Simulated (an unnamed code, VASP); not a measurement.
**Two plane-wave programs on SiC**

```
Si C
1.0
     6.18826    0.00000    0.00000
    -3.09413    5.35919    0.00000
     0.00000    0.00000   10.12930
Si C
16 16
Direct
  0.33333 0.16667 0.93784
  0.16667 0.33333 0.43784
  0.00000 0.00000 0.68790
  0.00000 0.00000 0.18790
  0.33333 0.66667 0.93784
  0.16667 0.83333 0.43784
  0.00000 0.50000 0.68790
  0.00000 0.50000 0.18790
  0.83333 0.16667 0.93784
  0.66667 0.33333 0.43784
  0.50000 0.00000 0.68790
  0.50000 0.00000 0.18790
  0.83333 0.66667 0.93784
  0.66667 0.83333 0.43784
  0.50000 0.50000 0.68790
  0.50000 0.50000 0.18790
  0.33333 0.16667 0.74981
  0.16667 0.33333 0.24981
  0.00000 0.00000 0.50045
  0.00000 0.00000 0.00045
  0.33333 0.66667 0.74981
  0.16667 0.83333 0.24981
  0.00000 0.50000 0.50045
  0.00000 0.50000 0.00045
  0.83333 0.16667 0.74981
  0.66667 0.33333 0.24981
  0.50000 0.00000 0.50045
  0.50000 0.00000 0.00045
  0.83333 0.66667 0.74981
  0.66667 0.83333 0.24981
  0.50000 0.50000 0.50045
  0.50000 0.50000 0.00045
```

Alike in both runs: task single point; functional PBE; k mesh 1 × 1 × 1; no spin polarisation.

|  | VASP | unnamed code |
| --- | --- | --- |
| version | VASP 6.6.1 | unnamed code |
| potentials or method | VASP PAW PBE potentials, release 64 (Si, C) | plane-wave PAW DFT |
| plane-wave cutoff (eV) | 600 | 420 |
| occupations | gaussian, width 0.01 eV | fixed |
| valence electrons in the cell | 128 | 128 |

```tsv
	VASP	unnamed code	unnamed code less VASP
rms of the force components (eV/Å)	0.161	0.159	-0.0016
```

The k mesh is coarse, so the values compare programs but aren't converged.

Cost of the runs:

- unnamed code: 2 s of wall time on 1 NVIDIA H100 GPU, with 2 threads of an AMD EPYC 7R13 (Zen 3).

Each run was timed once on a shared host, so it is rough. A time includes anything else that the run computed. The unnamed code was a development build. These times show the scale of the cost.
